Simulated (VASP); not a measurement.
# C (R-3m) in VASP: G0W0 quasiparticle levels with PBE

Aim: the G0W0 quasiparticle levels of C with PBE.

Everything below comes from runs of VASP 6.6.1. Logs are shortened: lines on timing, memory, paths and dates and some standing lists are left out, and cuts for length are marked.

## Step 1: The cell of the first run

Symmetry: R-3m, No. 166, trigonal system. The conventional cell has a = 2.568 Å, b = 2.568 Å, c = 6.155 Å, α = 90.00°, β = 90.00°, γ = 120.00°. C (site symmetry 3m) has 4 C at 1.54 to 1.57 Å within 2.1 Å.

## Step 2: G0W0 quasiparticle levels, PBE

File POSCAR:

```
C
1.0
   -0.0259201011      1.7898065243      1.7898065243
    1.7898065243     -0.0259201011      1.7898065243
    1.7898065243      1.7898065243     -0.0259201011
C
2
Direct
   -0.0000708741     -0.0000708741     -0.0000708741
    0.2500708741      0.2500708741      0.2500708741
```

File INCAR.step1:

```
PREC = Accurate
ENCUT = 500
EDIFF = 1E-8
ISMEAR = 0
SIGMA = 0.01
LREAL = F
LASPH = T
NELM = 80
ALGO = Normal
LWAVE = T
LCHARG = F
GGA = PE
```

File INCAR.step2:

```
PREC = Accurate
ENCUT = 500
EDIFF = 1E-8
ISMEAR = 0
SIGMA = 0.01
LREAL = F
LASPH = T
NELM = 1
ALGO = Exact
LWAVE = T
LCHARG = F
GGA = PE
NBANDS = 52
LOPTICS = T
ISTART = 1
```

File INCAR.step3:

```
PREC = Accurate
ENCUT = 500
EDIFF = 1E-8
ISMEAR = 0
SIGMA = 0.01
LREAL = F
LASPH = T
ALGO = EVGW0
LWAVE = F
LCHARG = F
GGA = PE
NELMGW = 1
NBANDS = 52
ENCUTGW = 150.0
NOMEGA = 96
PRECFOCK = Fast
ISTART = 1
NBANDSGW = 12
OMEGAMAX = 20
```

File KPOINTS:

```
Automatic mesh
0
Gamma
  6 6 6
```

Potentials or basis: VASP PAW PBE potentials, release 64 (C_GW).

Launch:

```bash
> cat potpaw_PBE.64/C_GW/POTCAR > POTCAR
> cp INCAR.step1 INCAR
> mpirun -np 1 vasp_std > vasp.out
> cp INCAR.step2 INCAR
> mpirun -np 1 vasp_std > vasp.out
> cp INCAR.step3 INCAR
> mpirun -np 1 vasp_std > vasp.out
```

OUTCAR:

```text
PREC = Accurate
   ENCUT = 500
   EDIFF = 1E-8
   ISMEAR = 0
   LREAL = F
   LASPH = T
   GGA = PE
   NELMGW = 1
   ENCUTGW = 150.0
   PRECFOCK = Fast
   ISTART = 1

 ion  position               nearest neighbor table
   1  1.000  1.000  1.000-   2 1.54   2 1.57   2 1.57   2 1.57
   2  0.250  0.250  0.250-   1 1.54   1 1.57   1 1.57   1 1.57

  LATTYP: Found a trigonal (rhomboedric) cell.
 ALAT       =     2.5313013729
 COS(alpha) =     0.4854670227

  Lattice vectors:

 A1 = (  -0.0259201011,   1.7898065243,   1.7898065243)
 A2 = (   1.7898065243,  -0.0259201011,   1.7898065243)
 A3 = (   1.7898065243,   1.7898065243,  -0.0259201011)

Analysis of symmetry for initial positions (statically):
=====================================================================
 Subroutine PRICEL returns:
 Original cell was already a primitive cell.

 Routine SETGRP: Setting up the symmetry group for a
 trigonal (rhombohedral) supercell.

 Subroutine GETGRP returns: Found 12 space group operations
 (whereof  6 operations were pure point group operations)
 out of a pool of 12 trial point group operations.

The static configuration has the point symmetry C_3v.
 The point group associated with its full space group is D_3d.

Analysis of symmetry for dynamics (positions and initial velocities):
=====================================================================
 Subroutine PRICEL returns:
 Original cell was already a primitive cell.

 Routine SETGRP: Setting up the symmetry group for a
 trigonal (rhombohedral) supercell.

 Subroutine GETGRP returns: Found 12 space group operations
 (whereof  6 operations were pure point group operations)
 out of a pool of 12 trial point group operations.

The dynamic configuration has the point symmetry C_3v.
 The point group associated with its full space group is D_3d.

 Subroutine INISYM returns: Found 12 space group operations
 (whereof  6 operations are pure point group operations),
 and found     1 'primitive' translations

----------------------------------------------------------------------------------------
[... 93 lines left out ...]
   EDIFF  = 0.1E-07   stopping-criterion for ELM
   LREAL  =      F    real-space projection
   EDIFFG = 0.1E-06   stopping-criterion for IOM
   NSW    =      0    number of steps for IOM
   IBRION =     -1    ionic relax: 0-MD 1-quasi-New 2-CG
   NFREE  =      0    steps in history (QN), initial steepest desc. (CG)
   ISIF   =      0    stress and relaxation
   ISYM   =      3    0-nonsym 1-usesym 2-fastsym
   POTIM  = 0.5000    time-step for ionic-motion
   TEBEG  =    0.0;   TEEND  =   0.0 temperature during run
   PSTRESS=    0.0 pullay stress
   NELECT =       8.0000    total number of electrons
   NUPDOWN=      -1.0000    fix difference up-down
   EMIN   =  10.00;   EMAX   =-10.00  energy-range for DOS
   EFERMI =   0.00;   METHOD = LEGACY
   ISMEAR =     0;   SIGMA  =   0.01  broadening in eV -4-tet -1-fermi 0-gaus
   EFERMI_NEDOS =   21; number of points for ismear=-14 and -15
   IALGO  =     38    algorithm
   IMIX   =      4    mixing-type and parameters
     AMIX     =   0.40;   BMIX     =  1.00
     AMIX_MAG =   1.60;   BMIX_MAG =  1.00
  volume/ion in A,a.u.               =       5.86        39.53
  Fermi-wavevector in a.u.,A,eV,Ry     =   1.441599  2.724228 28.275742  2.078208
  Thomas-Fermi vector in A             =   2.560213
   LORBIT       =      0    0 simple, 1 ext, 2 COOP (PROOUT), +10 PAW based schemes
   GGA     = PE    functional components
   LHFCALC =     T    Hartree Fock is set to
   PRECFOCK=fast      Normal, Fast or Accurate (Low or Medium for compatibility)
   ENCUT4O =  -1.0   cutoff for four orbital integrals eV
   NKREDX  =     1    reduce k-point grid by
   NKREDY  =     1    reduce k-point grid by
   NKREDZ  =     1    reduce k-point grid by
   AEXX    =    1.0000 exact exchange contribution
   HFSCREEN=    0.0000 screening length (either q_TF or 0.3 A-1)
   HFSCREENC=   0.0000 screening length for correlation (either q_TF or 0.3 A-1)
   ENCUTFOCK=  -1.0 apply spherical cutoff to Coloumb kernel
   IVDW    =     0    specifies the selected vdW correction
   LEPSILON=     F    determine dielectric tensor
   LRPA    =     F    only Hartree local field effects (RPA)
   LRPAFORCE           =     F    calculate RPA forces
   ENCUTGW             = 150.0    cutoff for response function in eV
   ENCUTGWSOFT         = 120.0    soft cutoff for Coulomb kernel in GW response function in eV
   ENCUTLF             =  -1.0    cutoff for local field effects
   NELMGW              =     1    number of iterations in solving QP/BSE equation
   NELMHF              =     1    number of iterations in the inner HF iteration
   NKREDLFX            =     1    NKREDLFY  =   1   NKREDLFZ  =   1
 non-spin polarized calculation
 Gauss-broadening in eV      SIGMA  =   0.01
  energy-cutoff  :      500.00
  volume of cell :       11.72
 maximum number of plane-waves:       310
  NGX = 12; NGY = 12; NGZ = 12
   NGX =  9   NGY =  9   NGZ =  9
 maximum number of plane-waves:        59
 NGX is ok and might be reduce to    12

 QP shifts <psi_nk| G(iteration)W_0 |psi_nk>: iteration 1
 for sc-GW calculations column KS-energies equals QP-energies in previous step
 and V_xc(KS)=  KS-energies - (<T + V_ion + V_H > + <T+V_H+V_ion>^1  + <V_x>^1)

 k-point   1 :       0.0000    0.0000    0.0000
  band No.  KS-energies  QP-energies   sigma(KS)   V_xc(KS)     V^pw_x(r,r')   Z            occupation Imag(sigma)

      1     -11.7465     -13.2762     -16.6677     -14.6720     -25.2184       0.7665       2.0000       1.2686
      2       9.2983       8.7772     -17.2594     -16.6281     -18.9531       0.8254       2.0000       0.0218
      3       9.2983       8.7772     -17.2594     -16.6281     -18.9531       0.8254       2.0000       0.0218
      4       9.3038       8.7817     -17.3906     -16.7594     -19.1970       0.8270       2.0000       0.0238
      5      14.5985      15.7262     -14.0255     -15.3938      -9.2707       0.8241       0.0000      -0.0381
      6      14.5985      15.7262     -14.0255     -15.3938      -9.2707       0.8241       0.0000      -0.0381
      7      15.1818      16.3456     -14.0357     -15.4522      -9.1439       0.8216       0.0000      -0.0396
      8      21.9392      23.0187     -14.9407     -16.3427      -7.8838       0.7700       0.0000      -0.0926
      9      28.1991      28.5114     -11.3104     -11.6970      -4.2592       0.8077       0.0000      -0.2733
     10      35.4970      36.5189     -12.4661     -13.7148      -5.8018       0.8184       0.0000      -0.4810
     11      35.4970      36.5189     -12.4661     -13.7148      -5.8018       0.8184       0.0000      -0.4810
     12      36.3507      36.8146     -10.8097     -11.3756      -3.2099       0.8197       0.0000      -0.8782
[... 356 lines left out ...]
      1      -2.8804      -4.1062     -17.3639     -15.7150     -23.2998       0.7434       2.0000       0.2318
      2      -2.5785      -3.8057     -17.2824     -15.6409     -23.1145       0.7476       2.0000       0.2186
      3       1.6709       0.6253     -16.2767     -14.9539     -20.0063       0.7904       2.0000       0.0573
      4       1.8150       0.7724     -16.3457     -15.0269     -20.0858       0.7906       2.0000       0.0562
      5      17.0649      17.9537     -13.0425     -14.1253      -7.5699       0.8208       0.0000      -0.0494
      6      17.6816      18.5902     -13.1018     -14.2092      -7.5614       0.8205       0.0000      -0.0503
      7      23.0850      24.4528     -14.2704     -16.0502      -6.9332       0.7685       0.0000      -0.1196
      8      23.7013      25.0932     -14.3899     -16.2133      -6.9184       0.7634       0.0000      -0.1281
      9      30.3825      31.5203     -13.5795     -15.0369      -5.4220       0.7808       0.0000      -0.4489
     10      30.5982      31.7558     -13.6306     -15.1138      -5.4329       0.7805       0.0000      -0.4597
     11      39.2147      40.0349     -12.1671     -13.2026      -4.1936       0.7921       0.0000      -0.8795
     12      39.7257      40.5545     -12.1866     -13.2301      -4.1839       0.7943       0.0000      -0.9177

 [... further k-points ...]
```

It took 9.2 min on 1 thread of Intel Xeon 8259CL, shared host; peak memory 0.22 GiB.

Results:

- Quasiparticle gap: 5.31 eV
- Least direct quasiparticle gap: 6.94 eV
- Band gap of the starting levels on the mesh: 4.06 eV
- Least direct gap of the starting levels on the mesh: 5.29 eV

Caveat: the k points lie up to 0.50 Å⁻¹ apart; bands, screening cutoff and mesh are small and nothing is extrapolated, so the quasiparticle values aren't converged.
